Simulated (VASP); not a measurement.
A run of VASP 6.6.1:

Contents of INCAR:

```
PREC     = Accurate       # precision mode
ENCUT    = 520            # plane-wave cutoff, eV
EDIFF    = 1E-7           # SCF threshold, eV
ISMEAR   = 0              # smearing method
SIGMA    = 0.1            # smearing width, eV
LREAL    = F              # projectors in reciprocal space
LASPH    = T              # aspherical terms in the spheres
NELM     = 100            # most SCF steps
ALGO     = Normal         # electronic algorithm
ISIF     = 2              # what is computed and relaxed
LWAVE    = F              # write WAVECAR
LCHARG   = F              # write CHGCAR
GGA      = PE             # functional
NBANDS   = 31             # bands
```

The input KPOINTS:

```
regular mesh
0
Gamma
  6 6 6
```

Contents of POSCAR:

```
Al5TlCl2
1.0
    5.5835634408      0.0000000000      0.0000000000
    0.0000000000      5.5835634408      0.0000000000
    0.0000000000      0.0000000000      8.6702412411
Al Tl Cl
5 1 2
Direct
    0.7603295143      0.7603295143      0.6492841006
    0.2396704857      0.2396704857      0.6492841006
    0.2396704857      0.7603295143      0.6492841006
    0.7603295143      0.2396704857      0.6492841006
    0.5000000000      0.5000000000      0.8358413800
    0.5000000000      0.5000000000      0.2145183168
    0.5000000000      0.0000000000      0.3814550755
    0.0000000000      0.5000000000      0.3814550755
```

Potentials or basis: VASP PAW PBE potentials, release 64 (Al, Tl_d, Cl).

Launch:

```bash
$ cat potpaw_PBE.64/Al/POTCAR potpaw_PBE.64/Tl_d/POTCAR potpaw_PBE.64/Cl/POTCAR > POTCAR
$ mpirun -np 1 vasp_std > vasp.out
```

Hardware: 1 thread of Intel(R) Xeon(R) Platinum 8488C (Sapphire Rapids) (shared host).

Question: How long does it take, and how much memory?

Answer: Run time: 6.3 min on 1 thread of Intel(R) Xeon(R) Platinum 8488C (Sapphire Rapids), with other jobs on the host, peak memory 0.53 GiB. Counts: scf iterations 16, k points 40.
